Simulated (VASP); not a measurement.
MoS2:

```
Mo S
1.0
     1.58150    0.91308    6.12333
    -1.58150    0.91308    6.12333
     0.00000   -1.82616    6.12333
Mo S
1 2
Direct
  0.00000 0.00000 0.00000
  0.74840 0.74840 0.74840
  0.58490 0.58490 0.58490
```

* Program: VASP 6.6.1
* Task: relaxation of cell and atoms
* Functional: PBEsol
* Potentials or basis: VASP PAW PBE potentials, release 64 (Mo_sv, S)
* Cutoff: 600 eV
* k mesh: 9 × 9 × 9
* Occupations: gaussian, width 0.1 eV
* Spin: no spin polarisation

At the start: pressure 4.2 GPa; volume 17.68 Å³/atom.

Problem. How do energy, volume and symmetry change on relaxing?

Solution. Over 5 steps the energy falls by 17.6 meV/atom and the volume is 17.82 Å³/atom (+0.8 %); space group R3m (No. 160, to 0.1 Å) before and after.

The path:
```tsv
step	energy change (eV)	largest force (eV/Å)	pressure (GPa)	volume (Å³)
1	0.0000	1.0122	4.21	53.05
2	0.0978	1.4494	-9.95	56.67
3	-0.0449	0.0225	-1.58	54.31
4	-0.0450	0.0541	-1.39	54.27
5	-0.0528	0.0136	0.16	53.46
```

Final structure:
```
Mo S
1.0
     1.56983    0.90634    6.26172
    -1.56983    0.90634    6.26172
     0.00000   -1.81269    6.26172
Mo S
1 2
Direct
  0.00000 0.00000 0.00000
  0.74969 0.74969 0.74969
  0.58361 0.58361 0.58361
```

Caveat: the PAW data sets were made with another functional, which shifts forces and pressure a little.

Timing: the PBEsol cell relaxation behind this (3 atoms in its input) needed 14 min (wall time) on one MPI rank of AMD EPYC 9R45 (Zen 5). The command was `mpirun -np 1 vasp_std > vasp.out`. The host was shared with other jobs.
